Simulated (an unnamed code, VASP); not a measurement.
CuAu in VASP and in the unnamed code

```
Cu Au
1.0
     2.85070    0.00000    0.00000
     0.00000    2.85070    0.00000
     0.00000    0.00000    3.58161
Cu Au
1 1
Direct
  0.50000 0.50000 0.50000
  0.00000 0.00000 0.00000
```

Alike in both runs: task relaxation of cell and atoms; functional PBE; k mesh 6 × 6 × 6; occupations gaussian, width 0.1 eV; no spin polarisation.

|  | VASP | unnamed code |
| --- | --- | --- |
| version | VASP 6.6.1 | unnamed code |
| potentials or method | VASP PAW PBE potentials, release 64 (Cu_sv_GW, Au_sv_GW) | scalar-relativistic, plane waves, PAW |
| plane-wave cutoff (eV) | 820 | 420 |
| valence electrons in the cell | 38 | 38 |

|  | VASP | unnamed code | unnamed code less VASP |
| --- | --- | --- | --- |
| gap on the k mesh at the Fermi level, each at its own relaxed structure (eV) | none | none | - |
| relaxed volume (Å³/atom) | 14.83 | 14.94 | +0.111 |
| relaxed length of the cell vector where the two differ most in proportion (Å) | 3.019 | 3.039 | +0.0198 |

A gap of «none» marks a metal or a gap that the smearing closes.

The k mesh is coarse, so the values compare programs but aren't converged. Neither program's run includes spin-orbit coupling.

Time and hardware:

- unnamed code: 14 s of wall time on 1 thread of an Arm Neoverse V1, started by `dft run input.yaml --threads 1 --pin off --max-ram 2560MiB --backend cpu --events-out ev --progress --plain --runs-dir out`.

Each time is that of a single run on a host shared with other jobs, which can slow it. The unnamed code's time covers its whole relaxation, of 8 steps. The unnamed code was a development build.
